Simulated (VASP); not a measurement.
# Hf (Im-3m) in VASP: a series of runs

Hf is run at these levels: LDA; tasks: single point, relaxation of cell and atoms.

Program: VASP 6.6.1. These are calculated values, not measurements. Logs are shortened: lines on timing, memory, paths and dates and some standing lists are left out, and cuts for length are marked.

### Step 1. The cell of the first run

It takes space group Im-3m (No. 229, cubic). Conventional cell: a = 3.610 Å, b = 3.610 Å, c = 3.610 Å, α = 90.00°, β = 90.00°, γ = 90.00°. Within 4.1 Å of Hf (site symmetry m-3m) lie 14 Hf at 3.13 to 3.61 Å.

This isn't the form of Hf at room conditions, which is hcp.

### Step 2. Single point, LDA

INCAR reads:

```
PREC     = Accurate       # precision mode
ENCUT    = 500            # plane-wave cutoff, eV
EDIFF    = 1E-6           # SCF threshold, eV
ISMEAR   = 0              # smearing method
SIGMA    = 0.1            # smearing width, eV
LREAL    = False          # projectors in reciprocal space
LASPH    = True           # aspherical terms in the spheres
NELM     = 120            # most SCF steps
ALGO     = Normal         # electronic algorithm
ISIF     = 2              # what is computed and relaxed
LWAVE    = False          # write WAVECAR
LCHARG   = False          # write CHGCAR
GGA      = CA             # functional
NBANDS   = 11             # bands
GGA_COMPAT= False
```

KPOINTS reads:

```
regular mesh
0
Gamma
  8 8 8
```

POSCAR reads:

```
Hf
1.0
   -1.8050000000      1.8050000000      1.8050000000
    1.8050000000     -1.8050000000      1.8050000000
    1.8050000000      1.8050000000     -1.8050000000
Hf
1
Direct
    0.0000000000      0.0000000000      0.0000000000
```

Potentials or basis: VASP PAW LDA potentials, release 64 (Hf_pv).

Launch:

```sh
$ cat potpaw_LDA.64/Hf_pv/POTCAR > POTCAR
$ mpirun -np 1 vasp_std > vasp.out
```

OUTCAR:

```text
PREC = Accurate
   ENCUT = 500
   EDIFF = 1E-6
   ISMEAR = 0
   LREAL = False
   LASPH = True
   NELM = 120
   ISIF = 2
   GGA = CA

 ion  position               nearest neighbor table
   1  0.000  0.000  0.000-

  LATTYP: Found a body centered cubic cell.
 ALAT       =     3.6100000000

  Lattice vectors:

 A1 = (  -1.8050000000,   1.8050000000,   1.8050000000)
 A2 = (   1.8050000000,  -1.8050000000,   1.8050000000)
 A3 = (   1.8050000000,   1.8050000000,  -1.8050000000)

Analysis of symmetry for initial positions (statically):
=====================================================================
 Subroutine PRICEL returns:
 Original cell was already a primitive cell.

 Routine SETGRP: Setting up the symmetry group for a
 body centered cubic supercell.

 Subroutine GETGRP returns: Found 48 space group operations
 (whereof 48 operations were pure point group operations)
 out of a pool of 48 trial point group operations.

The static configuration has the point symmetry O_h .

Analysis of symmetry for dynamics (positions and initial velocities):
=====================================================================
 Subroutine PRICEL returns:
 Original cell was already a primitive cell.

 Routine SETGRP: Setting up the symmetry group for a
 body centered cubic supercell.

 Subroutine GETGRP returns: Found 48 space group operations
 (whereof 48 operations were pure point group operations)
 out of a pool of 48 trial point group operations.

The dynamic configuration has the point symmetry O_h .

 Subroutine INISYM returns: Found 48 space group operations
 (whereof 48 operations are pure point group operations),
 and found     1 'primitive' translations

----------------------------------------------------------------------------------------

                                     Primitive cell

  volume of cell :      23.5229

  direct lattice vectors                    reciprocal lattice vectors
    -1.805000000  1.805000000  1.805000000     0.000000000  0.277008310  0.277008310
     1.805000000 -1.805000000  1.805000000     0.277008310  0.000000000  0.277008310
     1.805000000  1.805000000 -1.805000000     0.277008310  0.277008310  0.000000000

  length of vectors
     3.126351708  3.126351708  3.126351708     0.391748909  0.391748909  0.391748909

  position of ions in fractional coordinates (direct lattice)
     0.000000000  0.000000000  0.000000000

  ion indices of the primitive-cell ions
   primitive index   ion index
                 1           1

----------------------------------------------------------------------------------------

 KPOINTS: regular mesh

Automatic generation of k-mesh.
 Grid dimensions read from file:
 generate k-points for:    8    8    8

 Generating k-lattice:

  Cartesian coordinates                     Fractional coordinates (reciprocal lattice)
     0.000000000  0.034626039  0.034626039     0.125000000  0.000000000  0.000000000
     0.034626039  0.000000000  0.034626039     0.000000000  0.125000000  0.000000000
     0.034626039  0.034626039  0.000000000     0.000000000  0.000000000  0.125000000

  Length of vectors
     0.048968614  0.048968614  0.048968614

  Shift w.r.t. Gamma in fractional coordinates (k-lattice)
     0.000000000  0.000000000  0.000000000

 Subroutine IBZKPT returns following result:
 ===========================================

 Found     29 irreducible k-points:

 Following reciprocal coordinates:
            Coordinates               Weight
  0.000000  0.000000  0.000000      1.000000
  0.125000  0.000000  0.000000     12.000000
  0.250000  0.000000  0.000000     12.000000
  0.375000  0.000000  0.000000     12.000000
  0.500000  0.000000  0.000000      6.000000
  0.125000  0.125000  0.000000     24.000000
[... 16 lines left out ...]
 -0.250000  0.250000  0.250000      6.000000
 -0.375000  0.375000  0.250000     24.000000
 [... further k-points ...]
   k-points           NKPTS =     29   k-points in BZ     NKDIM =     29   number of bands    NBANDS=     11
   number of dos      NEDOS =    301   number of ions     NIONS =      1
   total plane-waves  NPLWV =  13824
   dimension x,y,z NGX =    24 NGY =   24 NGZ =   24
   dimension x,y,z NGXF=    48 NGYF=   48 NGZF=   48
   ions per type =               1
   NGX,Y,Z   is equivalent  to a cutoff of  12.76, 12.76, 12.76 a.u.
   NGXF,Y,Z  is equivalent  to a cutoff of  25.52, 25.52, 25.52 a.u.
 SYSTEM =  unknown system
   PREC   = accura    normal or accurate (medium, high low for compatibility)
   ISTART =      0    job   : 0-new  1-cont  2-samecut
   ICHARG =      2    charge: 1-file 2-atom 10-const
   ISPIN  =      1    spin polarized calculation?
   LNONCOLLINEAR =      F non collinear calculations
   LSORBIT =      F    spin-orbit coupling
   LASPH  =      T    aspherical Exc in radial PAW
   ENCUT  =  500.0 eV  36.75 Ry    6.06 a.u.   5.70  5.70  5.70*2*pi/ulx,y,z
   NELM   =    120;   NELMIN=  2; NELMDL= -5     # of ELM steps
   EDIFF  = 0.1E-05   stopping-criterion for ELM
   LREAL  =      F    real-space projection
   EDIFFG = 0.1E-04   stopping-criterion for IOM
   NSW    =      0    number of steps for IOM
   IBRION =     -1    ionic relax: 0-MD 1-quasi-New 2-CG
   NFREE  =      0    steps in history (QN), initial steepest desc. (CG)
   ISIF   =      2    stress and relaxation
   ISYM   =      2    0-nonsym 1-usesym 2-fastsym
   POTIM  = 0.5000    time-step for ionic-motion
   TEBEG  =    0.0;   TEEND  =   0.0 temperature during run
   PSTRESS=    0.0 pullay stress
   NELECT =      10.0000    total number of electrons
   NUPDOWN=      -1.0000    fix difference up-down
   EMIN   =  10.00;   EMAX   =-10.00  energy-range for DOS
   EFERMI =   0.00;   METHOD = LEGACY
   ISMEAR =     0;   SIGMA  =   0.10  broadening in eV -4-tet -1-fermi 0-gaus
   EFERMI_NEDOS =   21; number of points for ismear=-14 and -15
   IALGO  =     38    algorithm
   IMIX   =      4    mixing-type and parameters
     AMIX     =   0.40;   BMIX     =  1.00
     AMIX_MAG =   1.60;   BMIX_MAG =  1.00
  volume/ion in A,a.u.               =      23.52       158.74
  Fermi-wavevector in a.u.,A,eV,Ry     =   1.230961  2.326179 20.616432  1.515265
  Thomas-Fermi vector in A             =   2.365789
   LORBIT       =      0    0 simple, 1 ext, 2 COOP (PROOUT), +10 PAW based schemes
   GGA     = CA    functional components
   LHFCALC =     F    Hartree Fock is set to
   AEXX    =    0.0000 exact exchange contribution
   IVDW    =     0    specifies the selected vdW correction
   LEPSILON=     F    determine dielectric tensor
   LRPA    =     F    only Hartree local field effects (RPA)
 non-spin polarized calculation
 Gauss-broadening in eV      SIGMA  =   0.10
  energy-cutoff  :      500.00
  volume of cell :       23.52
 maximum number of plane-waves:       611
   NGX = 11   NGY = 11   NGZ = 11

 number of electron      10.0000001 magnetization

 Free energy of the ion-electron system (eV)
  ---------------------------------------------------
  ext. energy  EPLUGINS =         0.00000000
  ---------------------------------------------------
  free energy    TOTEN  =       -10.42394771 eV

  energy without entropy =      -10.41335519  energy(sigma->0) =      -10.41865145

 E-fermi :   4.1017     XC(G=0): -11.2443

 val. band max:        4.0911250684   @ k =   0.2500   0.2500   0.0000
 cond. band min:       4.1031692443   @ k =  -0.2500   0.2500   0.2500
 fundamental gap:      0.0120441759
 Fermi energy:         4.1016605175

 k-point     1 :       0.0000    0.0000    0.0000
  band No.  band energies     occupation
      1     -25.7558      2.00000
      2     -25.7558      2.00000
      3     -25.7558      2.00000
      4      -2.7009      2.00000
      5       5.5077      0.00000
      6       5.5077      0.00000
      7       5.5077      0.00000
      8       8.1560      0.00000
      9       8.1560      0.00000
     10      16.2344      0.00000
     11      17.2463      0.00000

 k-point     2 :       0.1250    0.0000    0.0000
  band No.  band energies     occupation
      1     -25.8650      2.00000
      2     -25.7905      2.00000
      3     -25.7561      2.00000
      4      -2.1649      2.00000
      5       5.1613      0.00000
      6       5.3297      0.00000
      7       6.0389      0.00000
      8       7.7211      0.00000
      9       8.1638      0.00000
     10      16.2338      0.00000
     11      17.6639      0.00000

 k-point     3 :       0.2500    0.0000    0.0000
  band No.  band energies     occupation
      1     -26.1197      2.00000
      2     -25.8733      2.00000
      3     -25.7568      2.00000
      4      -0.7925      2.00000
      5       4.4499      0.00000
      6       4.6405      0.00000
      7       7.5556      0.00000
      8       7.6702      0.00000
      9       8.2995      0.00000
     10      16.2289      0.00000
     11      17.2103      0.00000

 k-point     4 :       0.3750    0.0000    0.0000
  band No.  band energies     occupation
      1     -26.3632      2.00000
      2     -25.9548      2.00000
      3     -25.7576      2.00000
      4       0.5307      2.00000
      5       3.8575      1.99945
      6       4.5197      0.00000
      7       8.0076      0.00000
      8       8.6462      0.00000
      9       9.7349      0.00000
     10      14.9123      0.00000
     11      15.3416      0.00000
[... 239 lines left out ...]
 k-point    22 :       0.2500    0.2500    0.2500
  band No.  band energies     occupation
      1     -26.1073      2.00000
      2     -26.1073      2.00000
      3     -26.1073      2.00000
      4       3.5026      2.00000
      5       3.5026      2.00000
      6       3.5026      2.00000
      7       9.0266      0.00000
      8       9.0266      0.00000
      9       9.2504      0.00000
     10      15.0029      0.00000
     11      15.0029      0.00000

 k-point    23 :      -0.2500    0.2500    0.2500
  band No.  band energies     occupation
      1     -26.1318      2.00000
      2     -26.0000      2.00000
      3     -26.0000      2.00000
      4       0.8487      2.00000
      5       4.1032      0.98298
      6       5.7813      0.00000
      7       5.7813      0.00000
      8       7.5047      0.00000
      9       8.7288      0.00000
     10      16.1946      0.00000
     11      16.4391      0.00000

 k-point    24 :      -0.3750    0.3750    0.2500
  band No.  band energies     occupation
      1     -26.2830      2.00000
      2     -26.0875      2.00000
      3     -26.0198      2.00000
      4       1.9704      2.00000
      5       3.1505      2.00000
      6       5.7961      0.00000
      7       6.2676      0.00000
      8       8.8094      0.00000
      9       9.2583      0.00000
     10      15.5394      0.00000
     11      16.2495      0.00000

 [... further k-points ...]

------------------------ aborting loop because EDIFF is reached ----------------------------------------

  FORCE on cell =-STRESS in cart. coord.  units (eV):
  Direction    XX          YY          ZZ          XY          YZ          ZX
  --------------------------------------------------------------------------------------
  -------------------------------------------------------------------------------------
  Total       -1.8775671     -1.8775671     -1.8775671      0.0000000      0.0000000     -0.0000000
  in kB     -127.8834773   -127.8834773   -127.8834773      0.0000000      0.0000000     -0.0000000
  external PRESSURE =    -127.8834773 kB  Pullay stress =       0.0000000 kB

 VOLUME and BASIS-vectors are now :
 -----------------------------------------------------------------------------
  energy-cutoff  :      500.00
  volume of cell :       23.52
      direct lattice vectors                 reciprocal lattice vectors
    -1.805000000  1.805000000  1.805000000     0.000000000  0.277008310  0.277008310
     1.805000000 -1.805000000  1.805000000     0.277008310  0.000000000  0.277008310
     1.805000000  1.805000000 -1.805000000     0.277008310  0.277008310  0.000000000

 POSITION                                       TOTAL-FORCE (eV/Angst)
 -----------------------------------------------------------------------------------
      0.00000      0.00000      0.00000        -0.000000      0.000000      0.000000
 -----------------------------------------------------------------------------------
    total drift:                                0.000000      0.000000      0.000000

  FREE ENERGIE OF THE ION-ELECTRON SYSTEM (eV)
  ---------------------------------------------------
  free  energy   TOTEN  =       -10.4239477114 eV

  energy  without entropy=      -10.4133551919  energy(sigma->0) =      -10.41865145
```

Wall time 3 s (1 thread of Intel Xeon 8481C, shared host); peak memory 0.13 GiB.

What came out:

| Quantity | Value |
| --- | --- |
| Free energy | -10.4239 eV |
| Pressure | -12.8 GPa |
| Band gap on the k mesh | zero (bands 5 and 6 overlap by 2.13 eV) |

Caveat: the cell stands under tension; spin-orbit coupling is left out, which moves the levels of the heavy elements.

[end of part 1 of 2]

The gap in the log of VASP goes by the Fermi energy; the results here count the filled bands.